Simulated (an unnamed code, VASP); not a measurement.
# Y2C in VASP and in the unnamed code

```
CELL_PARAMETERS angstrom
1.81242 1.04640 5.98800
-1.81242 1.04640 5.98800
0.00000 -2.09280 5.98800
ATOMIC_POSITIONS crystal
Y 0.25793 0.25793 0.25793
Y 0.74207 0.74207 0.74207
C 0.00000 0.00000 0.00000
```

Alike in both runs: task single point; functional LDA; k mesh 6 × 6 × 6; occupations gaussian, width 0.1 eV; collinear spin.

|  | VASP | unnamed code |
| --- | --- | --- |
| version | VASP 6.6.1 | unnamed code |
| potentials or method | VASP PAW LDA potentials, release 64 (Y_sv, C) | scalar-relativistic, plane waves, PAW |
| plane-wave cutoff (eV) | 520 | 420 |
| valence electrons in the cell | 26 | 26 |

|  | VASP | unnamed code | unnamed code less VASP |
| --- | --- | --- | --- |
| gap on the k mesh at the Fermi level (eV) | none | none | - |
| pressure (GPa) | -5.0 | -5.0 | -0.01 |
| traceless stress, the component that is largest in VASP (GPa) | 1.64 | 1.62 | -0.017 |
| rms of the force components (eV/Å) | 0.304 | 0.308 | +0.0042 |
| net moment per atom (μB) | 0.00 | 0.00 | -0.004 |

LDA's correlation is that of Perdew and Zunger in VASP and of Perdew and Wang (1992) in the unnamed code. Atom by atom the forces differ by 0.004 eV/Å (rms over components). A gap of «none» marks a metal or a gap that the smearing closes. The unnamed code's warnings: seeded moment not kept.

How long it took:

- unnamed code: 2.5 s of wall time on 1 thread of an AMD EPYC 9R45 (Zen 5), started by `dft run input.yaml --threads 1 --pin off --max-ram 3072MiB --backend cpu --events-out ev --progress --plain --runs-dir out`.

Each run was timed once on a host shared with other jobs, which can slow it. A time includes anything else that the run computed. The unnamed code was a development build.
